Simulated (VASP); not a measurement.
Set up this calculation in VASP 6.6.1, as the native input.

```
Task                   : single point
Functional             : r2SCAN
Potentials or basis    : VASP PAW PBE potentials, release 64 (Ru_pv)
Cutoff                 : 550 eV
k mesh                 : 20 × 20 × 20
Occupations            : gaussian, width 0.1 eV
Spin                   : no spin polarisation
Dipole correction      : no
Further INCAR settings : ALGO = Normal; EDIFF = 1e-06; NBANDS = 13
```

Crystal: Ru.

```
Ru
1.0
    -1.50920    1.50920    1.50920
     1.50920   -1.50920    1.50920
     1.50920    1.50920   -1.50920
Ru
1
Direct
  0.00000 0.00000 0.00000
```

This isn't the form of Ru at room conditions, which is hcp.

These files were run (other wordings do the same):

POSCAR

```
Ru
1.0
   -1.5091995744      1.5091995744      1.5091995744
    1.5091995744     -1.5091995744      1.5091995744
    1.5091995744      1.5091995744     -1.5091995744
Ru
1
Direct
    0.0000000000      0.0000000000      0.0000000000
```

INCAR.step1

```
  PREC = Accurate
  ENCUT = 550
  ISMEAR = 0
  SIGMA = 0.1
  LREAL = F
  LASPH = T
  NELM = 120
  NBANDS = 13
  GGA = PE
  ALGO = Normal
  EDIFF = 1E-5
  LWAVE = T
  LCHARG = F
  GGA_COMPAT = F
```

INCAR.step2

```
  PREC = Accurate
  ENCUT = 550
  EDIFF = 1E-6
  ISMEAR = 0
  SIGMA = 0.1
  LREAL = F
  LASPH = T
  NELM = 120
  ALGO = Normal
  ISIF = 2
  LWAVE = F
  LCHARG = F
  METAGGA = R2SCAN
  LMIXTAU = T
  NBANDS = 13
  ISTART = 1
  GGA_COMPAT = F
```

KPOINTS

```
regular mesh
0
Gamma
  20 20 20
```

Potentials or basis: VASP PAW PBE potentials, release 64 (Ru_pv).

Launch:

```console
$ cat potpaw_PBE.64/Ru_pv/POTCAR > POTCAR
$ cp INCAR.step1 INCAR
$ mpirun -np 1 vasp_std > vasp.out
$ cp INCAR.step2 INCAR
$ mpirun -np 1 vasp_std > vasp.out
```

Results of the run:

```
Pressure               : 5.6 GPa
Band gap on the k mesh : zero (bands 7 and 8 overlap by 3.74 eV)
```

Caveat: the cell stands under pressure; an empty level that is flat over the whole mesh can mark a ghost state of the potentials, or a narrow d or f band; the PAW data sets were made with another functional, which shifts forces and pressure a little.

It took 110 s on 1 thread of Intel Xeon 8481C, on a shared host, peak memory 0.16 GiB.
